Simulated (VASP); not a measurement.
Input of a VASP 6.6.1 run:

The input INCAR:

```
SYSTEM = BiN
PREC = Accurate
ENCUT = 600
EDIFF = 1E-6
ISMEAR = 0
SIGMA = 0.1
LREAL = .FALSE.
LASPH = .TRUE.
NELM = 80
ALGO = Normal
ISIF = 3
LWAVE = .FALSE.
LCHARG = .FALSE.
GGA = PE
IBRION = 2
NSW = 90
EDIFFG = -0.04
```

The input KPOINTS:

```
regular mesh
0
G
  6 6 4
  0 0 0
```

File POSCAR:

```
BiN
1.0
    2.9007931900      0.0000000000      0.0000000000
   -1.4503966000      2.5121606000      0.0000000000
    0.0000000000      0.0000000000      4.9979805700
Bi N
1 1
Direct
    0.0000000000      0.0000000000      0.5000000000
    0.6666666700      0.3333333300      0.0000000000
```

Potentials or basis: VASP PAW PBE potentials, release 64 (Bi_d, N).

Run with:

```sh
$ cat potpaw_PBE.64/Bi_d/POTCAR potpaw_PBE.64/N/POTCAR > POTCAR
$ mpirun -np 1 vasp_std > vasp.out
```

(1) Estimate the relaxed volume.

(2) Predict the space group after relaxing (to 0.1 Å).

Answers

(1) 17.07 Å³/atom.

(2) P-6m2 (No. 187).

Caveat: the k points lie up to 0.48 Å⁻¹ apart in the final cell, too coarse for converged energies and pressures of a metal; a cell axis changed by over 15 % at a fixed basis, so the end point is rough.

Timing: a run of the PBE cell relaxation behind this (2 atoms in its input) took 41 s of wall time on one MPI rank of Intel Xeon 6975P-C (Granite Rapids). The host was shared, so the time is rough.
